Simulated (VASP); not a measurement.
# Mg3Zn2O (P6/mmm) in VASP: further runs

Mg3Zn2O is run at these levels: PBE; tasks: relaxation of cell and atoms, single point.

All numbers are computed with VASP 6.6.1; they aren't measurements. Logs are shortened: lines on timing, memory, paths and dates and some standing lists are left out, and cuts for length are marked.

## Step 1: The cell of the first run

The structure is hexagonal, space group P6/mmm (No. 191). Conventional cell: a = 5.553 Å, b = 5.553 Å, c = 3.178 Å, α = 90.00°, β = 90.00°, γ = 120.00°. Mg (site symmetry mmm) has 4 Zn at 2.26 Å and 4 Mg at 2.78 Å within 3.0 Å. Zn (site symmetry -6m2) has 6 Mg at 2.26 Å within 3.0 Å. Within 4.2 Å of O (site symmetry 6/mmm) lie 2 O at 3.18 Å and 12 Mg at 3.20 Å and 6 Zn at 3.21 Å.

The cell was generated, and may not be a known phase.

## Step 2: Relaxation of cell and atoms, PBE

INCAR

```
PREC = Accurate ; ENCUT = 840
EDIFF = 1E-7 ; ISMEAR = 0
SIGMA = 0.1 ; LREAL = F
LASPH = T ; NELM = 120
ALGO = Normal ; ISIF = 3
LWAVE = F ; LCHARG = F
GGA = PE ; IBRION = 2
NSW = 90 ; EDIFFG = -0.04
GGA_COMPAT = F ; NELMIN = 4
```

KPOINTS

```
regular mesh
0
Gamma
  6 6 6
```

POSCAR

```
Mg3Zn2O
1.0
    5.5527431900      0.0000000000      0.0000000000
   -2.7763716000      4.8088166700      0.0000000000
    0.0000000000      0.0000000000      3.1775222800
Mg Zn O
3 2 1
Direct
    0.5000000000      0.0000000000      0.5000000000
    0.5000000000      0.5000000000      0.5000000000
    0.0000000000      0.5000000000      0.5000000000
    0.3333333300      0.6666666700      0.0000000000
    0.6666666700      0.3333333300      0.0000000000
    0.0000000000      0.0000000000      0.0000000000
```

Potentials or basis: VASP PAW PBE potentials, release 64 (Mg_sv, Zn, O).

Started as:

```sh
> cat potpaw_PBE.64/Mg_sv/POTCAR potpaw_PBE.64/Zn/POTCAR potpaw_PBE.64/O/POTCAR > POTCAR
> mpirun -np 1 vasp_std > vasp.out
```

OUTCAR:

```text
PREC = Accurate
   ENCUT = 840
   EDIFF = 1E-7
   ISMEAR = 0
   LREAL = F
   LASPH = T
   NELM = 120
   ISIF = 3
   GGA = PE
   IBRION = 2
   NSW = 90
   EDIFFG = -0.04
   NELMIN = 4

 ion  position               nearest neighbor table
   1  0.500  0.000  0.500-   4 2.26   5 2.26   4 2.26   5 2.26
   2  0.500  0.500  0.500-   4 2.26   5 2.26   4 2.26   5 2.26
   3  0.000  0.500  0.500-   4 2.26   5 2.26   4 2.26   5 2.26
   4  0.333  0.667  0.000-   3 2.26   3 2.26   1 2.26   1 2.26   2 2.26   2 2.26
   5  0.667  0.333  0.000-   3 2.26   3 2.26   1 2.26   1 2.26   2 2.26   2 2.26
   6  0.000  0.000  0.000-

  LATTYP: Found a hexagonal cell.
 ALAT       =     5.5527431900
 C/A-ratio  =     0.5722436949

  Lattice vectors:

 A1 = (   5.5527431900,   0.0000000000,   0.0000000000)
 A2 = (  -2.7763716000,   4.8088166700,   0.0000000000)
 A3 = (   0.0000000000,   0.0000000000,   3.1775222800)

Analysis of symmetry for initial positions (statically):
=====================================================================
 Subroutine PRICEL returns:
 Original cell was already a primitive cell.

 Routine SETGRP: Setting up the symmetry group for a
 hexagonal supercell.

 Subroutine GETGRP returns: Found 24 space group operations
 (whereof 24 operations were pure point group operations)
 out of a pool of 24 trial point group operations.

The static configuration has the point symmetry D_6h.

Analysis of symmetry for dynamics (positions and initial velocities):
=====================================================================
 Subroutine PRICEL returns:
 Original cell was already a primitive cell.

 Routine SETGRP: Setting up the symmetry group for a
 hexagonal supercell.

 Subroutine GETGRP returns: Found 24 space group operations
 (whereof 24 operations were pure point group operations)
 out of a pool of 24 trial point group operations.

The dynamic configuration has the point symmetry D_6h.

 Subroutine INISYM returns: Found 24 space group operations
 (whereof 24 operations are pure point group operations),
 and found     1 'primitive' translations

----------------------------------------------------------------------------------------

                                     Primitive cell

  volume of cell :      84.8466

  direct lattice vectors                    reciprocal lattice vectors
     5.552743190  0.000000000  0.000000000     0.180091167  0.103975684  0.000000000
    -2.776371600  4.808816670  0.000000000     0.000000000  0.207951367  0.000000000
     0.000000000  0.000000000  3.177522280     0.000000000  0.000000000  0.314710618

  length of vectors
     5.552743190  5.552743198  3.177522280     0.207951367  0.207951367  0.314710618

  position of ions in fractional coordinates (direct lattice)
     0.500000000  0.000000000  0.500000000
     0.500000000  0.500000000  0.500000000
     0.000000000  0.500000000  0.500000000
     0.333333330  0.666666670  0.000000000
     0.666666670  0.333333330  0.000000000
     0.000000000  0.000000000  0.000000000

  ion indices of the primitive-cell ions
   primitive index   ion index
                 1           1
                 2           2
                 3           3
                 4           4
                 5           5
                 6           6

----------------------------------------------------------------------------------------

 KPOINTS: regular mesh

Automatic generation of k-mesh.
 Grid dimensions read from file:
 generate k-points for:    6    6    6

 Generating k-lattice:

  Cartesian coordinates                     Fractional coordinates (reciprocal lattice)
     0.030015194  0.017329281  0.000000000     0.166666667  0.000000000  0.000000000
     0.000000000  0.034658561  0.000000000     0.000000000  0.166666667  0.000000000
     0.000000000  0.000000000  0.052451770     0.000000000  0.000000000  0.166666667

  Length of vectors
     0.034658561  0.034658561  0.052451770

  Shift w.r.t. Gamma in fractional coordinates (k-lattice)
     0.000000000  0.000000000  0.000000000

 Subroutine IBZKPT returns following result:
 ===========================================

 Found     28 irreducible k-points:

 Following reciprocal coordinates:
            Coordinates               Weight
  0.000000  0.000000  0.000000      1.000000
  0.166667 -0.000000  0.000000      6.000000
  0.333333 -0.000000  0.000000      6.000000
  0.500000 -0.000000  0.000000      3.000000
  0.166667  0.166667  0.000000      6.000000
  0.333333  0.166667  0.000000     12.000000
[... 16 lines left out ...]
  0.166667 -0.000000  0.500000      6.000000
  0.333333 -0.000000  0.500000      6.000000
 [... further k-points ...]
   k-points           NKPTS =     28   k-points in BZ     NKDIM =     28   number of bands    NBANDS=     36
   number of dos      NEDOS =    301   number of ions     NIONS =      6
   total plane-waves  NPLWV =  87480
   dimension x,y,z NGX =    54 NGY =   54 NGZ =   30
   dimension x,y,z NGXF=   108 NGYF=  108 NGZF=   60
   ions per type =               3   2   1
   NGX,Y,Z   is equivalent  to a cutoff of  16.17, 16.17, 15.70 a.u.
   NGXF,Y,Z  is equivalent  to a cutoff of  32.33, 32.33, 31.39 a.u.
 SYSTEM =  unknown system
   PREC   = accura    normal or accurate (medium, high low for compatibility)
   ISTART =      0    job   : 0-new  1-cont  2-samecut
   ICHARG =      2    charge: 1-file 2-atom 10-const
   ISPIN  =      1    spin polarized calculation?
   LNONCOLLINEAR =      F non collinear calculations
   LSORBIT =      F    spin-orbit coupling
   LASPH  =      T    aspherical Exc in radial PAW
   ENCUT  =  840.0 eV  61.74 Ry    7.86 a.u.  13.12 13.12  7.51*2*pi/ulx,y,z
   NELM   =    120;   NELMIN=  4; NELMDL= -5     # of ELM steps
   EDIFF  = 0.1E-06   stopping-criterion for ELM
   LREAL  =      F    real-space projection
   EDIFFG = -.4E-01   stopping-criterion for IOM
   NSW    =     90    number of steps for IOM
   IBRION =      2    ionic relax: 0-MD 1-quasi-New 2-CG
   NFREE  =      1    steps in history (QN), initial steepest desc. (CG)
   ISIF   =      3    stress and relaxation
   ISYM   =      2    0-nonsym 1-usesym 2-fastsym
   POTIM  = 0.5000    time-step for ionic-motion
   TEBEG  =    0.0;   TEEND  =   0.0 temperature during run
   PSTRESS=    0.0 pullay stress
   NELECT =      60.0000    total number of electrons
   NUPDOWN=      -1.0000    fix difference up-down
   EMIN   =  10.00;   EMAX   =-10.00  energy-range for DOS
   EFERMI =   0.00;   METHOD = LEGACY
   ISMEAR =     0;   SIGMA  =   0.10  broadening in eV -4-tet -1-fermi 0-gaus
   EFERMI_NEDOS =   21; number of points for ismear=-14 and -15
   IALGO  =     38    algorithm
   IMIX   =      4    mixing-type and parameters
     AMIX     =   0.40;   BMIX     =  1.00
     AMIX_MAG =   1.60;   BMIX_MAG =  1.00
  volume/ion in A,a.u.               =      14.14        95.43
  Fermi-wavevector in a.u.,A,eV,Ry     =   1.458525  2.756212 28.943595  2.127294
  Thomas-Fermi vector in A             =   2.575199
   LORBIT       =      0    0 simple, 1 ext, 2 COOP (PROOUT), +10 PAW based schemes
   GGA     = PE    functional components
   LHFCALC =     F    Hartree Fock is set to
   AEXX    =    0.0000 exact exchange contribution
   IVDW    =     0    specifies the selected vdW correction
   LEPSILON=     F    determine dielectric tensor
   LRPA    =     F    only Hartree local field effects (RPA)
 conjugate gradient relaxation of ions
 non-spin polarized calculation
 Gauss-broadening in eV      SIGMA  =   0.10
  energy-cutoff  :      840.00
  volume of cell :       84.85
 maximum number of plane-waves:      4717
 NGX is ok and might be reduce to    54

--------------------------------------- Ionic step        1  -------------------------------------------

 number of electron      60.0000008 magnetization

 Free energy of the ion-electron system (eV)
  ---------------------------------------------------
  ext. energy  EPLUGINS =         0.00000000
  ---------------------------------------------------
  free energy    TOTEN  =        -4.49966579 eV

  energy without entropy =       -4.48916182  energy(sigma->0) =       -4.49441380

 E-fermi :   3.1899     XC(G=0): -10.5233

 val. band max:        3.1311360091   @ k =   0.5000  -0.0000   0.1667
 cond. band min:       3.2866855687   @ k =   0.3333  -0.0000   0.3333
 fundamental gap:      0.1555495596
 Fermi energy:         3.1899422959

 k-point     1 :       0.0000    0.0000    0.0000
  band No.  band energies     occupation
      1     -72.4933      2.00000
      2     -72.4817      2.00000
      3     -72.4817      2.00000
      4     -39.3514      2.00000
      5     -39.2692      2.00000
      6     -39.2692      2.00000
[... 925 lines left out ...]
     35       7.3812      0.00000
     36       8.1645      0.00000

 [... further k-points ...]

------------------------ aborting loop because EDIFF is reached ----------------------------------------

  FORCE on cell =-STRESS in cart. coord.  units (eV):
  Direction    XX          YY          ZZ          XY          YZ          ZX
  --------------------------------------------------------------------------------------
  -------------------------------------------------------------------------------------
  Total       16.2538604     16.2538604     32.6584176     -0.0000000     -0.0000000      0.0000000
  in kB      306.9253031    306.9253040    616.6962506     -0.0000003     -0.0000000      0.0000000
  external PRESSURE =     410.1822859 kB  Pullay stress =       0.0000000 kB
[... 101 lines left out ...]
  FREE ENERGIE OF THE ION-ELECTRON SYSTEM (eV)
  ---------------------------------------------------
  free  energy   TOTEN  =        -8.9766907290 eV

  energy  without entropy=       -8.9616994500  energy(sigma->0) =       -8.96919509

[... ionic steps 4 to 7 ...]

--------------------------------------- Ionic step        8  -------------------------------------------

 number of electron      60.0000050 magnetization

------------------------ aborting loop because EDIFF is reached ----------------------------------------

  FORCE on cell =-STRESS in cart. coord.  units (eV):
  Direction    XX          YY          ZZ          XY          YZ          ZX
  --------------------------------------------------------------------------------------
  -------------------------------------------------------------------------------------
  Total       -0.3775405     -0.3775405     -0.6370843      0.0000000     -0.0000000     -0.0000000
  in kB       -4.9144407     -4.9144407     -8.2929189      0.0000000     -0.0000000     -0.0000000
  external PRESSURE =      -6.0406001 kB  Pullay stress =       0.0000000 kB
[... 65 lines left out ...]
  energy  without entropy=       -9.3437865854  energy(sigma->0) =       -9.35350764

--------------------------------------- Ionic step       10  -------------------------------------------

 number of electron      60.0000055 magnetization

 Free energy of the ion-electron system (eV)
  ---------------------------------------------------
  ext. energy  EPLUGINS =         0.00000000
  ---------------------------------------------------
  free energy    TOTEN  =        -9.36455395 eV

  energy without entropy =       -9.34487299  energy(sigma->0) =       -9.35471347

 E-fermi :   1.3555     XC(G=0):  -9.0607

 val. band max:        1.3501493438   @ k =   0.3333   0.1667   0.3333
 cond. band min:       1.3687534913   @ k =   0.1667  -0.0000   0.1667
 fundamental gap:      0.0186041475
 Fermi energy:         1.3554782777

 k-point     1 :       0.0000    0.0000    0.0000
  band No.  band energies     occupation
      1     -74.8464      2.00000
      2     -74.8384      2.00000
      3     -74.8384      2.00000
      4     -41.6611      2.00000
      5     -41.6611      2.00000
      6     -41.6371      2.00000
[... 925 lines left out ...]
     35       5.6728      0.00000
     36       5.8548      0.00000

 [... further k-points ...]

------------------------ aborting loop because EDIFF is reached ----------------------------------------

  FORCE on cell =-STRESS in cart. coord.  units (eV):
  Direction    XX          YY          ZZ          XY          YZ          ZX
  --------------------------------------------------------------------------------------
  -------------------------------------------------------------------------------------
  Total       -0.0336240     -0.0336240      0.0556451      0.0000000      0.0000000     -0.0000000
  in kB       -0.4433617     -0.4433617      0.7337275      0.0000000      0.0000000     -0.0000000
  external PRESSURE =      -0.0509986 kB  Pullay stress =       0.0000000 kB
[... 21 lines left out ...]
  FREE ENERGIE OF THE ION-ELECTRON SYSTEM (eV)
  ---------------------------------------------------
  free  energy   TOTEN  =        -9.3645539518 eV

  energy  without entropy=       -9.3448729882  energy(sigma->0) =       -9.35471347

 reached required accuracy - stopping structural energy minimisation
```

It took 20 min on 1 thread of AMD EPYC 9R45 (Zen 5), shared host; peak memory 0.36 GiB.

What came out:

| Quantity | Value |
| --- | --- |
| Free energy | -9.3646 eV |
| Relaxed volume | 20.25 Å³/atom |
| Relaxed cell | a = 5.727 Å, b = 5.727 Å, c = 4.277 Å, α = 90.00°, β = 90.00°, γ = 120.00° |
| Space group after relaxing (to 0.1 Å) | P6/mmm (No. 191) |
| Energy gained by relaxing | 810.8 meV/atom |
| Ionic steps | 10 |
| Pressure after relaxing | 0.0 GPa |
| Band gap on the k mesh | zero (bands 30 and 31 overlap by 1.85 eV) |

Step by step:
```
step  energy change (eV)  largest force (eV/Å)  pressure (GPa)  volume (Å³)
   1              0.0000                0.0000           41.02        84.85
   2             -4.4575                0.0000           -1.94       136.96
   3             -4.4770                0.0000           -0.10       129.63
   4             -4.4808                0.0000           -0.81       132.22
   5             -4.5724                0.0000           -0.79       130.63
   6             -4.8252                0.0000           -0.65       125.44
   7             -4.4111                0.0000            0.23       113.43
   8             -4.8618                0.0000           -0.60       123.08
   9             -4.8636                0.0000            0.40       120.49
  10             -4.8649                0.0000           -0.01       121.51
```

Final structure:
```
CELL_PARAMETERS angstrom
5.72728 0.00000 0.00000
-2.86364 4.95997 0.00000
0.00000 0.00000 4.27735
ATOMIC_POSITIONS crystal
Mg 0.50000 0.00000 0.50000
Mg 0.50000 0.50000 0.50000
Mg 0.00000 0.50000 0.50000
Zn 0.33333 0.66667 0.00000
Zn 0.66667 0.33333 0.00000
O 0.00000 0.00000 0.00000
```

Levels at points of the mesh, in eV from the Fermi level:
| k point | band 27 | band 28 | band 29 | band 30 | band 31 | band 32 | band 33 | band 34 |
| --- | --- | --- | --- | --- | --- | --- | --- | --- |
| (0.00, 0.00, 0.00) | -1.64 | -1.14 | -1.08 | -1.08 | 0.53 | 1.56 | 2.02 | 2.02 |
| (0.50, 0.00, 0.00) | -0.86 | -0.79 | -0.59 | 0.11 | 0.77 | 1.73 | 2.69 | 3.09 |
| (0.00, 0.00, 0.50) | -1.49 | -1.29 | -1.29 | -0.98 | 0.42 | 0.42 | 2.13 | 2.13 |
| (0.50, 0.00, 0.50) | -3.47 | -1.78 | -1.50 | -0.53 | 0.82 | 1.04 | 1.80 | 1.93 |

Caveat: the volume moved by over 15 % at a fixed basis, so the end points are rough.

## Step 3: Single point, PBE, collinear spin, ferromagnetic start

This run uses another cell than the first one, of 20.52 Å³/atom.

INCAR

```
PREC = Accurate
ENCUT = 520
EDIFF = 1E-6
ISMEAR = 0
SIGMA = 0.1
LREAL = False
LASPH = True
NELM = 150
ALGO = Fast
ISIF = 2
LWAVE = False
LCHARG = True
ISPIN = 2
MAGMOM = 0 0 0 0 0 0.55
LORBIT = 11
GGA = PE
LVHAR = True
NBANDS = 31
KPAR = 4
```

KPOINTS

```
Automatic mesh
0
Gamma
  12 12 10
```

POSCAR

```
Mg3Zn2O
1.0
    5.6784378244      0.0000000000      0.0000000000
   -2.8392189122      4.9176714097      0.0000000000
    0.0000000000      0.0000000000      4.4080989100
Mg Zn O
3 2 1
Direct
    0.5000000000      0.0000000000      0.5000000000
    0.5000000000      0.5000000000      0.5000000000
    0.0000000000      0.5000000000      0.5000000000
    0.3333333333      0.6666666667      0.0000000000
    0.6666666667      0.3333333333      0.0000000000
    0.0000000000      0.0000000000      0.0000000000
```

Potentials or basis: VASP PAW PBE potentials, release 64 (Mg, Zn, O).

Started as:

```sh
> cat potpaw_PBE.64/Mg/POTCAR potpaw_PBE.64/Zn/POTCAR potpaw_PBE.64/O/POTCAR > POTCAR
> mpirun -np 4 vasp_std > vasp.out
```

It took 7.8 min on 4 MPI ranks of Oxide Virtual Turin-like, shared host; peak memory 0.73 GiB.

It converged, with:

```yaml
Free_energy: -9.4864 eV
Pressure: -0.1 GPa
Band_gap_on_the_k_mesh: zero (filled and empty bands overlap)
Net_moment: 0.00 μB per cell
Valence_electrons_inside_the_program's_atomic_spheres: Mg 0.37; Zn 10.74; O 4.69
```

Stress tensor (GPa, compression positive):
```
-0.12  0.00  0.00
 0.00 -0.12  0.00
 0.00  0.00 -0.04
```

Levels at points of the mesh, in eV from the Fermi level:
Spin up:
```tsv
k point	band 15	band 16	band 17	band 18	band 19	band 20	band 21	band 22
(0.00, 0.00, 0.00)	-1.60	-1.28	-0.88	-0.88	0.37	1.12	2.06	2.06
(0.50, 0.00, 0.00)	-0.93	-0.79	-0.50	0.18	0.55	1.57	2.30	2.79
(0.00, 0.00, 0.50)	-1.31	-1.30	-1.30	-0.97	0.56	0.56	2.09	2.09
(0.50, 0.00, 0.50)	-3.46	-1.77	-1.49	-0.51	0.74	1.16	1.70	2.08
```
Spin down:
```tsv
k point	band 15	band 16	band 17	band 18	band 19	band 20	band 21	band 22
(0.00, 0.00, 0.00)	-1.60	-1.28	-0.88	-0.88	0.37	1.12	2.07	2.07
(0.50, 0.00, 0.00)	-0.93	-0.78	-0.50	0.18	0.55	1.57	2.30	2.79
(0.00, 0.00, 0.50)	-1.31	-1.30	-1.30	-0.97	0.56	0.56	2.09	2.09
(0.50, 0.00, 0.50)	-3.46	-1.77	-1.49	-0.50	0.74	1.16	1.70	2.08
```
